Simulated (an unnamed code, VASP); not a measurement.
One calculation of Al2Pt, two programs

Contents of INCAR:

```
ALGO = Normal
EDIFF = 1E-7
EDIFFG = -0.08
ENCUT = 500
GGA = PE
GGA_COMPAT = False
IBRION = 2
ISIF = 3
ISMEAR = 0
LASPH = True
LCHARG = False
LREAL = False
LWAVE = False
NELM = 120
NELMIN = 4
NSW = 36
PREC = Accurate
SIGMA = 0.2
```

Contents of KPOINTS:

```
k-points
0
Gamma
  6 6 4
```

Contents of POSCAR:

```
Al2Pt
1.0
    3.5469237100      0.0000000000      0.0000000000
   -1.7734618600      3.0717260400      0.0000000000
    0.0000000000      0.0000000000      5.1567341300
Al Pt
2 1
Direct
    0.0000000000      0.0000000000      0.6914602700
    0.3333333300      0.6666666700      0.1404856300
    0.0000000000      0.0000000000      0.2569317600
```

Input for the unnamed code:

```yaml
crystal:
  lattice:
    - [3.54692371, 0.0, 0.0]
    - [-1.77346186, 3.07172604, 0.0]
    - [0.0, 0.0, 5.15673413]
  atoms:
    - { symbol: Al, position: [0.0, 0.0, 0.69146027] }
    - { symbol: Al, position: [0.33333333, 0.66666667, 0.14048563] }
    - { symbol: Pt, position: [0.0, 0.0, 0.25693176] }
basis:
  ecutwfc: 420
kpoints:
  mp_grid: { grid: [6, 6, 4] }
hamiltonian:
  xc: pbe
scf:
  occupations: { method: gaussian, width: 0.2 }
  lower_state_search: "off"
output:
  forces: true
  stress: true
  eigenvalues: true
relax:
  adjacent_minimum: "off"
  f_tol: 0.08
  max_steps: 16
  cell: { stress_tol: 0.8 }
```

Alike in both runs: task relaxation of cell and atoms; functional PBE; k mesh 6 × 6 × 4; occupations gaussian, width 0.2 eV; no spin polarisation.

```csv
,VASP,unnamed code
version,VASP 6.6.1,unnamed code
potentials or method,"VASP PAW PBE potentials, release 64 (Al, Pt)","scalar-relativistic, plane waves, PAW"
plane-wave cutoff (eV),500,420
valence electrons in the cell,16,24
```

VASP gave:

* gap on the k mesh at the Fermi level, each at its own relaxed structure (eV): none
* relaxed volume (Å³/atom): 24.19
* relaxed length of the cell vector where the two differ most in proportion (Å): 4.758

Q: Estimate the unnamed code's values.

A: gap on the k mesh at the Fermi level, each at its own relaxed structure (eV): none; relaxed volume (Å³/atom): 24.18; relaxed length of the cell vector where the two differ most in proportion (Å): 4.753.

A gap of «none» marks a metal or a gap that the smearing closes. VASP's potentials hold 16 valence electrons a cell and the unnamed code's 24, so a difference there can come from the potentials and not from the codes.

Neither program's run includes spin-orbit coupling. Noted on VASP's run: the volume moved by over 15 %.

Run times:

|  | unnamed code | VASP |
| --- | --- | --- |
| wall time | 11 s | not given |
| run on | 1 thread | 1 core |
| processor | AMD EPYC 9R45 (Zen 5) | Intel Xeon 8259CL |
| launch command | `dft run input.yaml --threads 1 --pin off --max-ram 2560MiB --backend cpu --events-out ev --progress --plain --runs-dir out` | `mpirun -np 1 vasp_std > vasp.out` |

Each time is that of a single run on a shared host, so it is rough. The unnamed code's time covers its whole relaxation, of 11 steps. The unnamed code was a development build. These times show the scale of the cost.
